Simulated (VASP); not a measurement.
TiO2: single point with PBE

Crystal: TiO2.

```
Ti O
1.0
    -1.93641    1.93641    5.08466
     1.93641   -1.93641    5.08466
     1.93641    1.93641   -5.08466
Ti O
2 4
Direct
  0.00000 0.00000 0.00000
  0.75000 0.25000 0.50000
  0.20135 0.20135 0.00000
  0.95135 0.45135 0.50000
  0.54865 0.04865 0.50000
  0.79865 0.79865 0.00000
```

```json
{
  "Program": "VASP 6.6.1",
  "Task": "single point",
  "Functional": "PBE",
  "Potentials or basis": "VASP PAW PBE potentials, release 64 (Ti_sv, O)",
  "Cutoff": "600 eV",
  "k mesh": "10 × 10 × 10",
  "Occupations": "gaussian, width 0.02 eV",
  "Spin": "no spin polarisation",
  "Dipole correction": "no",
  "Further INCAR settings": "ALGO = Normal; EDIFF = 1e-06; NBANDS = 33"
}
```

| Item | Value |
| --- | --- |
| Pressure | -12.7 GPa |
| Largest force | 0.016 eV/Å |
| Band gap on the k mesh | 2.08 eV (least direct gap 2.25 eV) |

Forces in eV/Å, atoms in the order of the input:
```
Ti   0.000  0.000  0.000
Ti   0.000  0.000  0.000
O    0.000  0.000  0.016
O    0.000  0.000  0.016
O    0.000  0.000 -0.016
O    0.000  0.000 -0.016
```

Stress tensor (GPa, compression positive):
```
-12.72   0.00   0.00
  0.00 -12.72   0.00
  0.00   0.00 -12.60
```

Levels at points of the mesh, in eV from the valence-band top:
```tsv
k point	band 21	band 22	band 23	band 24	band 25	band 26	band 27	band 28
(0.00, 0.00, 0.00)	-0.79	-0.76	-0.24	-0.24	2.08	2.59	3.84	3.84
(0.50, 0.00, 0.00)	-1.60	-0.79	-0.63	-0.60	3.00	3.15	3.19	3.33
(0.50, 0.50, 0.00)	-1.66	-1.66	-0.08	-0.08	2.88	2.88	3.31	3.31
(0.50, 0.50, 0.50)	-1.09	-1.09	0.00	0.00	2.33	2.33	3.48	3.48
```

Wall time 9.7 min on 1 thread of Oxide Virtual Turin-like Processor (shared host), peak memory 0.44 GiB.

Caveat: the cell stands under tension. A k mesh can miss the band edges.
